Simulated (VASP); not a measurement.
## Na16Li (a cell with a defect): single point with PBE

System: Na16Li (a cell with a defect).

```
Na Li
1.0
     8.46000    0.00000    0.00000
     0.00000    8.46000    0.00000
     0.00000    0.00000    8.46000
Na Li
16 1
Direct
  0.95012 0.98847 0.96004
  0.49795 0.00454 0.02295
  0.98939 0.52110 0.99530
  0.01029 0.99568 0.51155
  0.24289 0.30402 0.24772
  0.52383 0.49649 0.00359
  0.48853 0.01001 0.49593
  0.77193 0.23079 0.25280
  0.99776 0.50795 0.52172
  0.27173 0.69295 0.26551
  0.24046 0.23307 0.77769
  0.51116 0.48217 0.50338
  0.75679 0.77029 0.26111
  0.74360 0.24307 0.74488
  0.25636 0.76915 0.77113
  0.72282 0.75950 0.73580
  0.18691 0.99037 0.20670
```

- Program: VASP 6.6.1
- Task: single point
- Functional: PBE
- Potentials or basis: VASP PAW PBE potentials, release 64 (Na_pv, Li_sv)
- Cutoff: 520 eV
- k mesh: 2 × 2 × 2
- Occupations: gaussian, width 0.05 eV
- Spin: no spin polarisation
- Dipole correction: no
- Further INCAR settings: LREAL = Auto; ALGO = Normal; EDIFF = 1e-06; NBANDS = 72

```yaml
Largest_force: 0.186 eV/Å
Band_gap_on_the_k_mesh: zero (an odd number of electrons rules out a gap without spin polarisation)
```

Forces on the atoms (eV/Å):
```
Na   0.015 -0.003  0.005
Na   0.076  0.000 -0.030
Na  -0.014  0.004  0.015
Na  -0.039  0.002  0.091
Na   0.030  0.078  0.034
Na  -0.001  0.003  0.007
Na  -0.109  0.002 -0.105
Na   0.058  0.023 -0.005
Na   0.004  0.003 -0.005
Na   0.061 -0.109  0.046
Na   0.009  0.027  0.027
Na   0.010  0.007  0.041
Na   0.038 -0.025 -0.002
Na  -0.008 -0.010  0.000
Na   0.009 -0.027  0.022
Na  -0.007  0.004 -0.011
Li  -0.132  0.020 -0.130
```

Levels at points of the mesh, in eV from the Fermi level:
| k point | band 55 | band 56 | band 57 | band 58 | band 59 | band 60 |
| --- | --- | --- | --- | --- | --- | --- |
| (0.00, 0.00, 0.00) | -0.99 | -0.92 | 0.70 | 0.71 | 0.77 | 0.85 |
| (0.50, 0.00, 0.00) | -0.53 | -0.50 | -0.48 | -0.46 | -0.45 | 1.23 |
| (0.00, 0.50, 0.00) | -0.56 | -0.47 | -0.45 | -0.44 | -0.35 | 1.13 |
| (0.00, 0.00, 0.50) | -0.54 | -0.49 | -0.46 | -0.45 | -0.44 | 1.23 |
| (0.50, 0.50, 0.00) | -0.06 | -0.02 | -0.01 | 0.04 | 0.05 | 0.05 |
| (0.00, 0.50, 0.50) | -0.05 | -0.02 | -0.02 | 0.04 | 0.05 | 0.06 |
| (0.50, 0.00, 0.50) | -0.12 | -0.03 | 0.00 | 0.02 | 0.03 | 0.10 |
| (0.50, 0.50, 0.50) | -1.51 | -1.46 | -1.43 | 1.78 | 1.81 | 1.83 |

Run time: 6.5 min on 1 thread of Intel(R) Xeon(R) Platinum 8124M CPU @ 3.00GHz (Skylake/Cascade Lake) (shared host), peak memory 0.65 GiB.

Caveat: the k points lie up to 0.37 Å⁻¹ apart, too coarse for converged energies and pressures of a metal.
